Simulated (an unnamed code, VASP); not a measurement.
# W in VASP and in the unnamed code

```
W
1.0
     3.18342    0.00000    0.00000
     0.00000    3.18342    0.00000
     0.00000    0.00000   22.36680
W
5
Cartesian
  0.0000 0.0000 8.1430
  1.5917 1.5917 9.5673
  0.0000 0.0000 11.1834
  1.5917 1.5917 12.7995
  0.0000 0.0000 14.2238
```

Alike in both runs: functional PBE; k mesh 11 × 11 × 1; occupations fermi-dirac, width 0.08 eV; no spin polarisation.

The unnamed code relaxed the structure, and its values are those at the end. VASP's run is a single point on that final structure, the one shown.

```csv
,VASP,unnamed code
version,VASP 6.6.1,unnamed code
potentials or method,"VASP PAW PBE potentials, release 64 (W_sv)","PAW with the unnamed code's default frozen-core files, scalar-relativistic"
plane-wave cutoff (eV),520,420
valence electrons in the cell,70,70
```

```csv
,VASP,unnamed code,unnamed code less VASP
rms of the force components (eV/Å),0.013,0.004,-0.0095
```

The unnamed code's warnings: stress scf threshold loose.

Spin-orbit coupling is off throughout.

Run times:

|  | VASP | unnamed code |
| --- | --- | --- |
| wall time | not given | 37 s |
| run on | 1 core | 2 threads |
| processor | Intel Xeon 6975P-C (Granite Rapids) | Intel Xeon 6975P-C (Granite Rapids) |
| launch command | `mpirun -np 1 vasp_std > vasp.out` | `dft run input.yaml --threads 2 --pin off --max-ram 4096MiB --backend cpu --events-out ev --progress --plain --runs-dir out` |

Each time is that of a single run on a host shared with other jobs, which can slow it. The unnamed code's time covers its whole relaxation, of 6 steps. The unnamed code was a development build. These times show the scale of the cost.
